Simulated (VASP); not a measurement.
## Al3Ni3N: single point with PBEsol

Al3Ni3N, a slab with vacuum:

```
CELL_PARAMETERS angstrom
2.86217 0.00000 0.00000
0.00000 2.86217 0.00000
0.00000 0.00000 26.15541
ATOMIC_POSITIONS crystal
Ni 0.50000 0.50000 0.32498
Ni 0.50000 0.50000 0.43441
Ni 0.50000 0.50000 0.54611
Al 0.00000 0.00000 0.37970
Al 0.00000 0.00000 0.48925
Al 0.00000 0.00000 0.59747
N 0.33333 0.33333 0.63404
```

```yaml
Program: VASP 6.6.1
Task: single point
Functional: PBEsol
Potentials_or_basis: VASP PAW PBE potentials, release 64 (Ni, Al, N)
Cutoff: 520 eV
k_mesh: 10 × 10 × 1
Occupations: gaussian, width 0.1 eV
Spin: no spin polarisation
Dipole_correction: yes
Further_INCAR_settings: ALGO = Normal; EDIFF = 1e-07; NBANDS = 31
```

```json
{
  "Largest force": "5.597 eV/Å",
  "Band gap on the k mesh": "zero (bands 22 and 23 overlap by 0.78 eV)"
}
```

Forces in eV/Å, atoms in the order of the input:
```
Ni   0.005  0.005  0.706
Ni  -0.021 -0.021  0.481
Ni  -0.147 -0.147 -0.856
Al   0.005  0.005 -0.983
Al  -0.042 -0.042  0.003
Al  -3.757 -3.757  0.577
N    3.957  3.957  0.073
```

Levels at points of the mesh, in eV from the Fermi level:
| k point | band 19 | band 20 | band 21 | band 22 | band 23 | band 24 | band 25 | band 26 |
| --- | --- | --- | --- | --- | --- | --- | --- | --- |
| (0.00, 0.00, 0.00) | -0.69 | -0.54 | -0.47 | 0.04 | 0.27 | 1.57 | 3.24 | 4.80 |
| (0.50, 0.00, 0.00) | -0.82 | -0.77 | -0.74 | -0.69 | -0.19 | 0.42 | 1.69 | 2.72 |
| (0.50, 0.50, 0.00) | -0.81 | -0.29 | -0.17 | 0.59 | 0.63 | 1.61 | 2.12 | 2.47 |

Run time: 5.9 min on 1 thread of Intel(R) Xeon(R) 6975P-C (Granite Rapids), on a shared host, peak memory 0.43 GiB.

Caveat: the PAW data sets were made with another functional, which shifts forces and pressure a little; the run has no spin polarisation. Spin polarisation is off, so any magnetic state and its effect on volume and gap are missing.
